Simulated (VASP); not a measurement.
# Cr (Im-3m) in VASP: notebook, part 2 of 2

VASP 6.6.1. Earlier steps stand in the parts before.

## (3) Relaxation of cell and atoms, PBE

INCAR reads:

```
ALGO     = Normal         # electronic algorithm
EDIFF    = 1E-7           # SCF threshold, eV
EDIFFG   = -0.005         # ionic threshold
ENCUT    = 600            # plane-wave cutoff, eV
GGA      = PE             # functional
IBRION   = 2              # ionic algorithm
ISIF     = 3              # what is computed and relaxed
ISMEAR   = 0              # smearing method
LASPH    = T              # aspherical terms in the spheres
LCHARG   = F              # write CHGCAR
LREAL    = F              # projectors in reciprocal space
LWAVE    = F              # write WAVECAR
NELM     = 100            # most SCF steps
NSW      = 100            # ionic steps
PREC     = Accurate       # precision mode
SIGMA    = 0.1            # smearing width, eV
```

KPOINTS reads:

```
k-points
0
Gamma
  20 20 20
```

POSCAR reads:

```
Cr
1.0
   -1.4248462176      1.4248462176      1.4248462176
    1.4248462176     -1.4248462176      1.4248462176
    1.4248462176      1.4248462176     -1.4248462176
Cr
1
Direct
    0.0000000000      0.0000000000      0.0000000000
```

Potentials or basis: VASP PAW PBE potentials, release 64 (Cr_pv).

On the command line:

```sh
$ cat potpaw_PBE.64/Cr_pv/POTCAR > POTCAR
$ mpirun -np 1 vasp_std > vasp.out
```

OUTCAR:

```text
EDIFF = 1E-7
   EDIFFG = -0.005
   ENCUT = 600
   GGA = PE
   IBRION = 2
   ISIF = 3
   ISMEAR = 0
   LASPH = T
   LREAL = F
   NELM = 100
   NSW = 100
   PREC = Accurate

 ion  position               nearest neighbor table
   1  0.000  0.000  0.000-

  LATTYP: Found a body centered cubic cell.
 ALAT       =     2.8496924352

  Lattice vectors:

 A1 = (  -1.4248462176,   1.4248462176,   1.4248462176)
 A2 = (   1.4248462176,  -1.4248462176,   1.4248462176)
 A3 = (   1.4248462176,   1.4248462176,  -1.4248462176)

Analysis of symmetry for initial positions (statically):
=====================================================================
 Subroutine PRICEL returns:
 Original cell was already a primitive cell.

 Routine SETGRP: Setting up the symmetry group for a
 body centered cubic supercell.

 Subroutine GETGRP returns: Found 48 space group operations
 (whereof 48 operations were pure point group operations)
 out of a pool of 48 trial point group operations.

The static configuration has the point symmetry O_h .

Analysis of symmetry for dynamics (positions and initial velocities):
=====================================================================
 Subroutine PRICEL returns:
 Original cell was already a primitive cell.

 Routine SETGRP: Setting up the symmetry group for a
 body centered cubic supercell.

 Subroutine GETGRP returns: Found 48 space group operations
 (whereof 48 operations were pure point group operations)
 out of a pool of 48 trial point group operations.

The dynamic configuration has the point symmetry O_h .

 Subroutine INISYM returns: Found 48 space group operations
 (whereof 48 operations are pure point group operations),
 and found     1 'primitive' translations

----------------------------------------------------------------------------------------

                                     Primitive cell

  volume of cell :      11.5708

  direct lattice vectors                    reciprocal lattice vectors
    -1.424846218  1.424846218  1.424846218     0.000000000  0.350915063  0.350915063
     1.424846218 -1.424846218  1.424846218     0.350915063  0.000000000  0.350915063
     1.424846218  1.424846218 -1.424846218     0.350915063  0.350915063  0.000000000

  length of vectors
     2.467906042  2.467906042  2.467906042     0.496268841  0.496268841  0.496268841

  position of ions in fractional coordinates (direct lattice)
     0.000000000  0.000000000  0.000000000

  ion indices of the primitive-cell ions
   primitive index   ion index
                 1           1

----------------------------------------------------------------------------------------

 KPOINTS: k-points

Automatic generation of k-mesh.
 Grid dimensions read from file:
 generate k-points for:   20   20   20

 Generating k-lattice:

  Cartesian coordinates                     Fractional coordinates (reciprocal lattice)
     0.000000000  0.017545753  0.017545753     0.050000000  0.000000000  0.000000000
     0.017545753  0.000000000  0.017545753     0.000000000  0.050000000  0.000000000
     0.017545753  0.017545753  0.000000000     0.000000000  0.000000000  0.050000000

  Length of vectors
[... 38 lines left out ...]
   number of dos      NEDOS =    301   number of ions     NIONS =      1
   total plane-waves  NPLWV =   8000
   dimension x,y,z NGX =    20 NGY =   20 NGZ =   20
   dimension x,y,z NGXF=    40 NGYF=   40 NGZF=   40
   ions per type =               1
   NGX,Y,Z   is equivalent  to a cutoff of  13.47, 13.47, 13.47 a.u.
   NGXF,Y,Z  is equivalent  to a cutoff of  26.95, 26.95, 26.95 a.u.
 SYSTEM =  unknown system
   PREC   = accura    normal or accurate (medium, high low for compatibility)
   ISTART =      0    job   : 0-new  1-cont  2-samecut
   ICHARG =      2    charge: 1-file 2-atom 10-const
   ISPIN  =      1    spin polarized calculation?
   LNONCOLLINEAR =      F non collinear calculations
   LSORBIT =      F    spin-orbit coupling
   LASPH  =      T    aspherical Exc in radial PAW
   ENCUT  =  600.0 eV  44.10 Ry    6.64 a.u.   4.93  4.93  4.93*2*pi/ulx,y,z
   NELM   =    100;   NELMIN=  2; NELMDL= -5     # of ELM steps
   EDIFF  = 0.1E-06   stopping-criterion for ELM
   LREAL  =      F    real-space projection
   EDIFFG = -.5E-02   stopping-criterion for IOM
   NSW    =    100    number of steps for IOM
   IBRION =      2    ionic relax: 0-MD 1-quasi-New 2-CG
   NFREE  =      1    steps in history (QN), initial steepest desc. (CG)
   ISIF   =      3    stress and relaxation
   ISYM   =      2    0-nonsym 1-usesym 2-fastsym
   POTIM  = 0.5000    time-step for ionic-motion
   TEBEG  =    0.0;   TEEND  =   0.0 temperature during run
   PSTRESS=    0.0 pullay stress
   NELECT =      12.0000    total number of electrons
   NUPDOWN=      -1.0000    fix difference up-down
   EMIN   =  10.00;   EMAX   =-10.00  energy-range for DOS
   EFERMI =   0.00;   METHOD = LEGACY
   ISMEAR =     0;   SIGMA  =   0.10  broadening in eV -4-tet -1-fermi 0-gaus
   EFERMI_NEDOS =   21; number of points for ismear=-14 and -15
   IALGO  =     38    algorithm
   IMIX   =      4    mixing-type and parameters
     AMIX     =   0.40;   BMIX     =  1.00
     AMIX_MAG =   1.60;   BMIX_MAG =  1.00
  volume/ion in A,a.u.               =      11.57        78.08
  Fermi-wavevector in a.u.,A,eV,Ry     =   1.657094  3.131454 37.361080  2.745962
  Thomas-Fermi vector in A             =   2.744906
   LORBIT       =      0    0 simple, 1 ext, 2 COOP (PROOUT), +10 PAW based schemes
   GGA     = PE    functional components
   LHFCALC =     F    Hartree Fock is set to
   AEXX    =    0.0000 exact exchange contribution
   IVDW    =     0    specifies the selected vdW correction
   LEPSILON=     F    determine dielectric tensor
   LRPA    =     F    only Hartree local field effects (RPA)
 conjugate gradient relaxation of ions
 non-spin polarized calculation
 Gauss-broadening in eV      SIGMA  =   0.10
  energy-cutoff  :      600.00
  volume of cell :       11.57
 maximum number of plane-waves:       402
   NGX =  9   NGY =  9   NGZ =  9

--------------------------------------- Ionic step        1  -------------------------------------------

 number of electron      11.9999995 magnetization

 Free energy of the ion-electron system (eV)
  ---------------------------------------------------
  ext. energy  EPLUGINS =         0.00000000
  ---------------------------------------------------
  free energy    TOTEN  =        -9.51844711 eV

  energy without entropy =       -9.51499629  energy(sigma->0) =       -9.51672170

------------------------ aborting loop because EDIFF is reached ----------------------------------------

  FORCE on cell =-STRESS in cart. coord.  units (eV):
  Direction    XX          YY          ZZ          XY          YZ          ZX
  --------------------------------------------------------------------------------------
  -------------------------------------------------------------------------------------
  Total       -0.0773189     -0.0773189     -0.0773189      0.0000000      0.0000000      0.0000000
  in kB      -10.7061210    -10.7061210    -10.7061210      0.0000000      0.0000000      0.0000000
  external PRESSURE =     -10.7061210 kB  Pullay stress =       0.0000000 kB
[... 57 lines left out ...]
--------------------------------------- Ionic step        3  -------------------------------------------

 number of electron      11.9999996 magnetization

 Free energy of the ion-electron system (eV)
  ---------------------------------------------------
  ext. energy  EPLUGINS =         0.00000000
  ---------------------------------------------------
  free energy    TOTEN  =        -9.51860266 eV

  energy without entropy =       -9.51517319  energy(sigma->0) =       -9.51688792

 E-fermi :  11.0244     XC(G=0): -13.6874

 val. band max:       11.0198640119   @ k =   0.4500   0.1000   0.0000
 cond. band min:      11.0335428420   @ k =  -0.1500   0.2000   0.1000
 fundamental gap:      0.0136788301
 Fermi energy:        11.0243924762

 k-point     1 :       0.0000    0.0000    0.0000
  band No.  band energies     occupation
      1     -31.7169      2.00000
      2     -31.7169      2.00000
      3     -31.7169      2.00000
      4       3.1407      2.00000
      5      10.0921      2.00000
      6      10.0921      2.00000
      7      10.0921      2.00000
      8      12.1521      0.00000
      9      12.1521      0.00000
     10      18.1156      0.00000
[... 287 lines left out ...]
 k-point    24 :       0.2500    0.1000    0.0000
  band No.  band energies     occupation
      1     -32.3395      2.00000
      2     -31.9177      2.00000
      3     -31.7519      2.00000
      4       6.3338      2.00000
      5       9.0406      2.00000
      6       9.5638      2.00000
      7      11.7750      0.00000
      8      12.4316      0.00000
      9      12.7686      0.00000
     10      18.1145      0.00000

 [... further k-points ...]
[... 5 lines left out ...]
  --------------------------------------------------------------------------------------
  -------------------------------------------------------------------------------------
  Total        0.0004954      0.0004954      0.0004954      0.0000000      0.0000000      0.0000000
  in kB        0.0688839      0.0688839      0.0688839      0.0000000      0.0000000      0.0000000
  external PRESSURE =       0.0688839 kB  Pullay stress =       0.0000000 kB
[... 16 lines left out ...]
  FREE ENERGIE OF THE ION-ELECTRON SYSTEM (eV)
  ---------------------------------------------------
  free  energy   TOTEN  =        -9.5186026553 eV

  energy  without entropy=       -9.5151731923  energy(sigma->0) =       -9.51688792

 reached required accuracy - stopping structural energy minimisation
```

Wall time 26 s (1 thread of Intel Xeon 6975P-C (Granite Rapids), shared host); peak memory 0.16 GiB.

What came out:

| Property | Result |
| --- | --- |
| Free energy | -9.5186 eV |
| Relaxed volume | 11.52 Å³/atom |
| Relaxed cell | a = 2.465 Å, b = 2.465 Å, c = 2.465 Å, α = 109.47°, β = 109.47°, γ = 109.47° |
| Space group after relaxing (to 0.05 Å) | Im-3m (No. 229) |
| Energy gained by relaxing | 0.2 meV/atom |
| Ionic steps | 3 |
| Pressure after relaxing | 0.0 GPa |
| Band gap on the k mesh | zero (band 6 reaches 13.46 eV, above the bottom of band 7 at 10.09 eV) |

The path:
```tsv
step	energy change (eV)	largest force (eV/Å)	pressure (GPa)	volume (Å³)
1	0.0000	0.0000	-1.07	11.57
2	0.0003	0.0000	1.87	11.44
3	-0.0002	0.0000	0.01	11.52
```

Final structure:
```
Cr
1.0
    -1.42291    1.42291    1.42291
     1.42291   -1.42291    1.42291
     1.42291    1.42291   -1.42291
Cr
1
Direct
  0.00000 0.00000 0.00000
```

Levels at points of the mesh, in eV from the Fermi level:
```tsv
k point	band 3	band 4	band 5	band 6	band 7	band 8	band 9	band 10
(0.00, 0.00, 0.00)	-42.74	-7.88	-0.93	-0.93	-0.93	1.13	1.13	7.09
(0.50, 0.00, 0.00)	-42.75	-4.46	-2.48	1.10	1.13	1.47	2.83	7.08
(0.50, 0.50, 0.50)	-43.37	-4.34	-4.34	2.43	2.43	2.43	7.09	10.61
```

Caveat: the run has no spin polarisation.

## (4) Single point, PBE

INCAR reads:

```
PREC = Accurate
ENCUT = 520
EDIFF = 1E-7
ISMEAR = -1
SIGMA = 0.15
LREAL = False
LASPH = True
NELM = 100
ALGO = Fast
ISIF = 2
LWAVE = False
LCHARG = False
GGA = PE
NBANDS = 12
```

KPOINTS reads:

```
regular mesh
0
Gamma
  20 20 20
```

POSCAR reads:

```
Cr
1.0
   -1.4246640352      1.4246640352      1.4246640352
    1.4246640352     -1.4246640352      1.4246640352
    1.4246640352      1.4246640352     -1.4246640352
Cr
1
Direct
    0.0000000000      0.0000000000      0.0000000000
```

On the command line:

```sh
$ cat potpaw_PBE.64/Cr_pv/POTCAR > POTCAR
$ mpirun -np 1 vasp_std > vasp.out
```

Run time: 84 s. Hardware: 1 thread of AMD EPYC 7R13, shared host; peak memory 0.11 GiB.

Results (log left out):

```
Free energy            : -9.5436 eV
Pressure               : -0.5 GPa
Band gap on the k mesh : zero (band 6 reaches 13.40 eV, above the bottom of band 7 at 10.05 eV)
```

Levels at points of the mesh, in eV from the Fermi level:
```tsv
k point	band 4	band 5	band 6	band 7	band 8	band 9
(0.00, 0.00, 0.00)	-7.83	-0.88	-0.88	-0.88	1.17	1.17
(0.50, 0.00, 0.00)	-4.40	-2.42	1.13	1.17	1.51	2.86
(0.50, 0.50, 0.50)	-4.28	-4.28	2.47	2.47	2.47	7.14
```

Caveat: the run has no spin polarisation.

## (5) Overview

```csv
task,cell,cutoff (eV),smearing,gap on the mesh (eV),pressure (GPa)
single point,"a = 2.466 Å, angles 109.5°, 1 atom",520,gaussian 0.1 eV,none,-1.1
relaxation of cell and atoms,"relaxed from a = 2.468 Å, angles 109.5°, 1 atom",600,gaussian 0.1 eV,none,0.0
single point,"a = 2.468 Å, angles 109.5°, 1 atom",520,fermi-dirac 0.15 eV,none,-0.5
```

Alike in all rows: level PBE; potentials or basis VASP PAW PBE potentials, release 64 (Cr_pv); no spin polarisation; k mesh 20 × 20 × 20.

Caveats: the run has no spin polarisation.

Absolute energies hang on the potentials; compare differences alone.
